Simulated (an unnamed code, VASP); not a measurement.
## Two plane-wave programs on Li2TiO2

```
CELL_PARAMETERS angstrom
4.60253 0.00000 0.00000
0.00000 4.60253 0.00000
0.00000 0.00000 3.74091
ATOMIC_POSITIONS crystal
Li 0.50000 0.00000 0.00000
Li 0.00000 0.50000 0.00000
Ti 0.00000 0.00000 0.00000
O 0.00000 0.00000 0.50000
O 0.50000 0.50000 0.00000
```

Alike in both runs: functional PBE; k mesh 8 × 8 × 10; occupations gaussian, width 0.1 eV; collinear spin.

The unnamed code relaxed the structure, and its values are those at the end. VASP's run is a single point on that final structure, the one shown.

|  | VASP | unnamed code |
| --- | --- | --- |
| version | VASP 6.6.1 | unnamed code |
| potentials or method | VASP PAW PBE potentials, release 64 (Li_sv, Ti_sv, O) | scalar-relativistic, plane waves, PAW |
| plane-wave cutoff (eV) | 750 | 420 |
| valence electrons in the cell | 30 | 30 |

The unnamed code gave:

| Quantity | Value |
| --- | --- |
| gap on the k mesh at the Fermi level (eV) | none |
| pressure (GPa) | 0.0 |
| net moment per atom (μB) | 0.39 |
| size of the moment on the site where the two differ most (μB) | 0.92 |

Task: What did VASP give for the same quantities?

Result: gap on the k mesh at the Fermi level (eV): none; pressure (GPa): 0.0; net moment per atom (μB): 0.39; size of the moment on the site where the two differ most (μB): 1.42.

Site moments also hang on the region over which each program counts them. A gap of «none» marks a metal or a gap that the smearing closes.

How long it took:

|  | unnamed code | VASP |
| --- | --- | --- |
| wall time | 72 s | not given |
| run on | 1 thread | 1 core |
| processor | Intel Xeon Platinum 8488C (Sapphire Rapids) | AMD EPYC 9R45 (Zen 5) |
| launch command | `dft run input.yaml --threads 1 --pin off --max-ram 2560MiB --backend cpu --events-out ev --progress --plain --runs-dir out` | `mpirun -np 1 vasp_std > vasp.out` |

Each time is that of a single run on a host shared with other jobs, which can slow it. The unnamed code's time covers its whole relaxation, of 4 steps. The unnamed code was a development build.
